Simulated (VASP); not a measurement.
# C (Imma) in VASP: further runs

C is run at these levels: LDA; tasks: single point.

Everything below comes from runs of VASP 6.6.1. Logs are shortened: lines on timing, memory, paths and dates and some standing lists are left out, and cuts for length are marked.

### Step 1. The cell of the first run

Symmetry: Imma, No. 74, orthorhombic system. The conventional cell has a = 2.443 Å, b = 2.601 Å, c = 3.567 Å, α = 90.00°, β = 90.00°, γ = 90.00°. Within 2.0 Å of C (site symmetry mm2) lie 4 C at 1.51 to 1.58 Å.

### Step 2. Single point, LDA (strain +0.0625 x Voigt [0, 0, 0, 1, 0, 0])

INCAR reads:

```
SYSTEM = C
PREC = Accurate
ENCUT = 600
EDIFF = 1E-6
ISMEAR = 1
SIGMA = 0.4
LREAL = .FALSE.
LASPH = .TRUE.
NELM = 120
ALGO = Normal
ISIF = 2
LWAVE = .FALSE.
LCHARG = .FALSE.
GGA = CA
NBANDS = 11
GGA_COMPAT = .FALSE.
```

KPOINTS reads:

```
Automatic mesh
0
G
  12 12 12
  0 0 0
```

POSCAR reads:

```
C
1.0
    0.0000000000      1.8391312500      1.8391312500
    1.7834000000      0.0557312500      1.7834000000
    1.7834000000      1.7834000000      0.0557312500
C
2
Direct
    0.5000000000      0.5000000000      0.5000000000
    0.7500000000      0.7500000000      0.7500000000
```

Potentials or basis: VASP PAW LDA potentials, release 64 (C).

Run with:

```
$ cat potpaw_LDA.64/C/POTCAR > POTCAR
$ mpirun -np 1 vasp_std > vasp.out
```

OUTCAR:

```text
SYSTEM = C
   PREC = Accurate
   ENCUT = 600
   EDIFF = 1E-6
   ISMEAR = 1
   LREAL = .FALSE.
   LASPH = .TRUE.
   NELM = 120
   ISIF = 2
   GGA = CA

 ion  position               nearest neighbor table
   1  0.500  0.500  0.500-   2 1.51   2 1.51   2 1.58   2 1.58
   2  0.750  0.750  0.750-   1 1.51   1 1.51   1 1.58   1 1.58

  LATTYP: Found a body centered orthorhombic cell.
 ALAT       =     2.4432925775
 B/A-ratio  =     1.0645161290
 C/A-ratio  =     1.4598333547

  Lattice vectors:

 A1 = (  -1.7834000000,   1.7834000000,   0.0557312500)
 A2 = (  -1.7834000000,  -1.7834000000,  -0.0557312500)
 A3 = (   1.7834000000,   0.0557312500,   1.7834000000)

Analysis of symmetry for initial positions (statically):
=====================================================================
 Subroutine PRICEL returns:
 Original cell was already a primitive cell.

 Routine SETGRP: Setting up the symmetry group for a
 body centered orthorhombic supercell.

 Subroutine GETGRP returns: Found  8 space group operations
 (whereof  4 operations were pure point group operations)
 out of a pool of  8 trial point group operations.

The static configuration has the point symmetry C_2v.
 The point group associated with its full space group is D_2h.

Analysis of symmetry for dynamics (positions and initial velocities):
=====================================================================
 Subroutine PRICEL returns:
 Original cell was already a primitive cell.

 Routine SETGRP: Setting up the symmetry group for a
 body centered orthorhombic supercell.

 Subroutine GETGRP returns: Found  8 space group operations
 (whereof  4 operations were pure point group operations)
 out of a pool of  8 trial point group operations.

The dynamic configuration has the point symmetry C_2v.
 The point group associated with its full space group is D_2h.

 Subroutine INISYM returns: Found  8 space group operations
 (whereof  4 operations are pure point group operations),
 and found     1 'primitive' translations

----------------------------------------------------------------------------------------

                                     Primitive cell

  volume of cell :      11.3332

  direct lattice vectors                    reciprocal lattice vectors
     0.000000000  1.839131250  1.839131250    -0.280363351  0.271867492  0.271867492
     1.783400000  0.055731250  1.783400000     0.280363351 -0.289407330  0.289407330
     1.783400000  1.783400000  0.055731250     0.280363351  0.289407330 -0.289407330

  length of vectors
     2.600924357  2.522724141  2.522724141     0.475843960  0.496101616  0.496101616

  position of ions in fractional coordinates (direct lattice)
     0.500000000  0.500000000  0.500000000
     0.750000000  0.750000000  0.750000000

  ion indices of the primitive-cell ions
   primitive index   ion index
                 1           1
                 2           2

----------------------------------------------------------------------------------------

 KPOINTS: Automatic mesh

Automatic generation of k-mesh.
 Grid dimensions read from file:
 generate k-points for:   12   12   12

 Generating k-lattice:

  Cartesian coordinates                     Fractional coordinates (reciprocal lattice)
    -0.023363613  0.022655624  0.022655624     0.083333333  0.000000000 -0.000000000
     0.023363613 -0.024117277  0.024117277     0.000000000  0.083333333 -0.000000000
     0.023363613  0.024117277 -0.024117277     0.000000000 -0.000000000  0.083333333

  Length of vectors
     0.039653663  0.041341801  0.041341801

  Shift w.r.t. Gamma in fractional coordinates (k-lattice)
     0.000000000  0.000000000  0.000000000

 Subroutine IBZKPT returns following result:
 ===========================================

 Found    280 irreducible k-points:

 Following reciprocal coordinates:
            Coordinates               Weight
  0.000000  0.000000  0.000000      1.000000
  0.083333  0.000000  0.000000      4.000000
  0.166667  0.000000  0.000000      4.000000
  0.250000  0.000000  0.000000      4.000000
  0.333333  0.000000  0.000000      4.000000
  0.416667  0.000000  0.000000      4.000000
[... 16 lines left out ...]
  0.250000  0.166667  0.000000      8.000000
  0.333333  0.166667 -0.000000      8.000000
 [... further k-points ...]
   k-points           NKPTS =    280   k-points in BZ     NKDIM =    280   number of bands    NBANDS=     11
   number of dos      NEDOS =    301   number of ions     NIONS =      2
   total plane-waves  NPLWV =   9600
   dimension x,y,z NGX =    24 NGY =   20 NGZ =   20
   dimension x,y,z NGXF=    48 NGYF=   40 NGZF=   40
   ions per type =               2
   NGX,Y,Z   is equivalent  to a cutoff of  15.34, 13.18, 13.18 a.u.
   NGXF,Y,Z  is equivalent  to a cutoff of  30.68, 26.36, 26.36 a.u.
 SYSTEM =  C
   PREC   = accura    normal or accurate (medium, high low for compatibility)
   ISTART =      0    job   : 0-new  1-cont  2-samecut
   ICHARG =      2    charge: 1-file 2-atom 10-const
   ISPIN  =      1    spin polarized calculation?
   LNONCOLLINEAR =      F non collinear calculations
   LSORBIT =      F    spin-orbit coupling
   LASPH  =      T    aspherical Exc in radial PAW
   ENCUT  =  600.0 eV  44.10 Ry    6.64 a.u.   5.19  5.04  5.04*2*pi/ulx,y,z
   NELM   =    120;   NELMIN=  2; NELMDL= -5     # of ELM steps
   EDIFF  = 0.1E-05   stopping-criterion for ELM
   LREAL  =      F    real-space projection
   EDIFFG = 0.1E-04   stopping-criterion for IOM
   NSW    =      0    number of steps for IOM
   IBRION =     -1    ionic relax: 0-MD 1-quasi-New 2-CG
   NFREE  =      0    steps in history (QN), initial steepest desc. (CG)
   ISIF   =      2    stress and relaxation
   ISYM   =      2    0-nonsym 1-usesym 2-fastsym
   POTIM  = 0.5000    time-step for ionic-motion
   TEBEG  =    0.0;   TEEND  =   0.0 temperature during run
   PSTRESS=    0.0 pullay stress
   NELECT =       8.0000    total number of electrons
   NUPDOWN=      -1.0000    fix difference up-down
   EMIN   =  10.00;   EMAX   =-10.00  energy-range for DOS
   EFERMI =   0.00;   METHOD = LEGACY
   ISMEAR =     1;   SIGMA  =   0.40  broadening in eV -4-tet -1-fermi 0-gaus
   EFERMI_NEDOS =   21; number of points for ismear=-14 and -15
   IALGO  =     38    algorithm
   IMIX   =      4    mixing-type and parameters
     AMIX     =   0.40;   BMIX     =  1.00
     AMIX_MAG =   1.60;   BMIX_MAG =  1.00
  volume/ion in A,a.u.               =       5.67        38.24
  Fermi-wavevector in a.u.,A,eV,Ry     =   1.457653  2.754565 28.909013  2.124752
  Thomas-Fermi vector in A             =   2.574429
   LORBIT       =      0    0 simple, 1 ext, 2 COOP (PROOUT), +10 PAW based schemes
   GGA     = CA    functional components
   LHFCALC =     F    Hartree Fock is set to
   AEXX    =    0.0000 exact exchange contribution
   IVDW    =     0    specifies the selected vdW correction
   LEPSILON=     F    determine dielectric tensor
   LRPA    =     F    only Hartree local field effects (RPA)
 non-spin polarized calculation
 Methfessel and Paxton  Order N= 1 SIGMA  =   0.40
  energy-cutoff  :      600.00
  volume of cell :       11.33
 maximum number of plane-waves:       393
 NGX is ok and might be reduce to    24

 number of electron       8.0000000 magnetization

 Free energy of the ion-electron system (eV)
  ---------------------------------------------------
  ext. energy  EPLUGINS =         0.00000000
  ---------------------------------------------------
  free energy    TOTEN  =       -20.16425197 eV

  energy without entropy =      -20.16501247  energy(sigma->0) =      -20.16450547

 E-fermi :   9.8206     XC(G=0): -13.5029

 val. band max:        9.7664797174   @ k =   0.0000   0.0000   0.0000
 cond. band min:      13.2603539146   @ k =   0.0000   0.5000   0.5000
 fundamental gap:      3.4938741972
 Fermi energy:         9.8206486285

 k-point     1 :       0.0000    0.0000    0.0000
  band No.  band energies     occupation
      1     -11.6079      2.00000
      2       9.6612      1.61895
      3       9.7431      1.32158
      4       9.7665      1.22689
      5      14.3436     -0.00000
      6      15.0725     -0.00000
      7      16.2535     -0.00000
      8      23.5787      0.00000
      9      28.8183      0.00000
     10      36.3805      0.00000
     11      36.4938      0.00000

 k-point     2 :       0.0833    0.0000    0.0000
  band No.  band energies     occupation
      1     -11.4242      2.00000
      2       8.3197      2.00000
      3       9.4164      2.05241
      4       9.4963      1.98561
      5      15.0126     -0.00000
      6      15.8123     -0.00000
      7      16.6044     -0.00000
      8      23.6676      0.00000
      9      29.0784      0.00000
     10      34.0877      0.00000
     11      34.7217      0.00000

 k-point     3 :       0.1667    0.0000    0.0000
  band No.  band energies     occupation
      1     -10.8757      2.00000
      2       5.6884      2.00000
      3       8.8096      2.00204
      4       8.8784      2.00431
      5      15.9398     -0.00000
      6      17.3011     -0.00000
      7      17.3941     -0.00000
      8      23.9352      0.00000
      9      29.6365      0.00000
     10      32.5238      0.00000
     11      33.3492      0.00000
[... 267 lines left out ...]
 k-point    23 :       0.2500    0.1667    0.0000
  band No.  band energies     occupation
      1      -9.9322      2.00000
      2       5.0195      2.00000
      3       6.4678      2.00000
      4       7.0528      2.00000
      5      15.0709     -0.00000
      6      19.6102      0.00000
      7      19.9466      0.00000
      8      22.0814      0.00000
      9      29.6421      0.00000
     10      30.8301      0.00000
     11      37.2168      0.00000

 k-point    24 :       0.3333    0.1667   -0.0000
  band No.  band energies     occupation
      1      -8.9324      2.00000
      2       2.4505      2.00000
      3       6.0141      2.00000
      4       6.3610      2.00000
      5      15.8902     -0.00000
      6      20.3207      0.00000
      7      20.8673      0.00000
      8      22.1018      0.00000
      9      30.2702      0.00000
     10      30.9812      0.00000
     11      36.8016      0.00000

 [... further k-points ...]

------------------------ aborting loop because EDIFF is reached ----------------------------------------

  FORCE on cell =-STRESS in cart. coord.  units (eV):
  Direction    XX          YY          ZZ          XY          YZ          ZX
  --------------------------------------------------------------------------------------
  -------------------------------------------------------------------------------------
  Total       -0.8350650     -0.6782742     -0.6782742      0.0000000     -2.4820010      0.0000000
  in kB     -118.0535085    -95.8879275    -95.8879275      0.0000000   -350.8815869      0.0000000
  external PRESSURE =    -103.2764545 kB  Pullay stress =       0.0000000 kB

 VOLUME and BASIS-vectors are now :
 -----------------------------------------------------------------------------
  energy-cutoff  :      600.00
  volume of cell :       11.33
      direct lattice vectors                 reciprocal lattice vectors
     0.000000000  1.839131250  1.839131250    -0.280363351  0.271867492  0.271867492
     1.783400000  0.055731250  1.783400000     0.280363351 -0.289407330  0.289407330
     1.783400000  1.783400000  0.055731250     0.280363351  0.289407330 -0.289407330

 POSITION                                       TOTAL-FORCE (eV/Angst)
 -----------------------------------------------------------------------------------
      1.78340      1.83913      1.83913         0.181636      0.000000      0.000000
      2.67510      2.75870      2.75870        -0.181636     -0.000000     -0.000000
 -----------------------------------------------------------------------------------
    total drift:                                0.000000      0.000000      0.000000

  FREE ENERGIE OF THE ION-ELECTRON SYSTEM (eV)
  ---------------------------------------------------
  free  energy   TOTEN  =       -20.1642519739 eV

  energy  without entropy=      -20.1650124662  energy(sigma->0) =      -20.16450547
```

Wall time 21 s (1 thread of Intel Xeon 8481C, shared host); peak memory 0.14 GiB.

Results:

```yaml
Free_energy: -20.1643 eV
Pressure: -10.3 GPa
Largest_force: 0.182 eV/Å
Band_gap_on_the_k_mesh: 3.49 eV (least direct gap 4.58 eV)
```

Forces on the atoms (eV/Å):
```
C    0.182  0.000  0.000
C   -0.182  0.000  0.000
```

Caveat: the cell differs from its parent crystal (strain +0.0625 x Voigt [0, 0, 0, 1, 0, 0]); the cell stands under tension.

### Step 3. Single point, LDA (strain +0.0750 x Voigt [0, 0, 0, 1, 0, 0])

INCAR reads:

```
SYSTEM = C
PREC = Accurate
ENCUT = 600
EDIFF = 1E-6
ISMEAR = 1
SIGMA = 0.4
LREAL = .False.
LASPH = .True.
NELM = 120
ALGO = Normal
ISIF = 2
LWAVE = .False.
LCHARG = .False.
NBANDS = 11
GGA_COMPAT = .False.
```

KPOINTS reads:

```
Automatic mesh
0
Gamma
  12 12 12
  0 0 0
```

POSCAR reads:

```
C
1.0
    0.0000000000      1.8502775000      1.8502775000
    1.7834000000      0.0668775000      1.7834000000
    1.7834000000      1.7834000000      0.0668775000
C
2
Direct
    0.5000000000      0.5000000000      0.5000000000
    0.7500000000      0.7500000000      0.7500000000
```

Potentials or basis: VASP PAW LDA potentials, release 64 (C).

Run with:

```
$ cat potpaw_LDA.64/C/POTCAR > POTCAR
$ mpirun -np 1 vasp_std > vasp.out
```

It took 17 s on 1 thread of Intel Xeon (Emerald Rapids), shared host; peak memory 0.14 GiB.

It converged, with:

```
Free energy            : -20.1303 eV
Pressure               : -9.4 GPa
Largest force          : 0.221 eV/Å
Band gap on the k mesh : 3.26 eV (least direct gap 4.38 eV)
```

Forces on the atoms (eV/Å):
```
C    0.221  0.000  0.000
C   -0.221  0.000  0.000
```

Stress tensor (GPa, compression positive):
```
-11.54   0.00   0.00
  0.00  -8.35 -42.17
  0.00 -42.17  -8.35
```

Levels at points of the mesh, in eV from the valence-band top:
```tsv
k point	band 1	band 2	band 3	band 4	band 5	band 6	band 7	band 8
(0.00, 0.00, 0.00)	-21.40	-0.15	-0.03	0.00	4.38	5.21	6.68	13.92
(0.50, 0.00, 0.00)	-16.08	-13.39	-2.53	-2.44	7.61	9.22	10.20	15.39
(0.00, 0.50, 0.00)	-15.00	-13.46	-3.28	-3.03	7.56	7.68	9.20	15.27
(0.50, 0.50, 0.00)	-12.67	-12.67	-6.31	-6.31	4.67	4.67	16.29	16.29
(0.00, 0.50, 0.50)	-13.12	-12.29	-7.07	-5.55	3.26	6.24	16.59	16.65
```

Caveat: the cell differs from its parent crystal (strain +0.0750 x Voigt [0, 0, 0, 1, 0, 0]); the cell stands under tension. A k mesh can miss the band edges.
